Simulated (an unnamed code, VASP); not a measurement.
**One calculation of Sb, two programs**

```
CELL_PARAMETERS angstrom
4.05877 0.00000 0.00000
-2.02939 3.51500 0.00000
0.00000 0.00000 27.10000
ATOMIC_POSITIONS crystal
Sb 0.33333 0.66667 0.25809
Sb 0.66667 0.33333 0.31941
```

Alike in both runs: functional revPBE; dispersion D3(BJ); k mesh 12 × 12 × 1; occupations gaussian, width 0.03 eV; no spin polarisation.

The unnamed code relaxed the structure, and its values are those at the end. VASP's run is a single point on that final structure, the one shown.

```csv
,VASP,unnamed code
version,VASP 6.6.1,unnamed code
potentials or method,"VASP PAW PBE potentials, release 64 (Sb_d_GW)","scalar-relativistic, plane waves, PAW"
plane-wave cutoff (eV),400,420
valence electrons in the cell,30,30
```

|  | VASP | unnamed code | unnamed code less VASP |
| --- | --- | --- | --- |
| gap on the k mesh at the Fermi level (eV) | 1.17 | 1.17 | -0.002 |
| least direct gap on the mesh (eV) | 1.72 | 1.72 | +0.001 |

VASP's potentials were made for PBE, not for revPBE. The unnamed code's warnings: slab cell height set, structure snapped to symmetry, xc potential rough in thin density.

Spin-orbit coupling is off throughout.

Cost of the runs:

- unnamed code: 26 s of wall time on 2 threads of an Arm Neoverse V2, started by `dft run input.yaml --threads 2 --pin off --max-ram 5120MiB --backend cpu --events-out ev --progress --plain --runs-dir out`.

Each time is that of a single run on a host shared with other jobs, which can slow it. The unnamed code's time covers its whole relaxation, of 5 steps. The unnamed code was a development build.
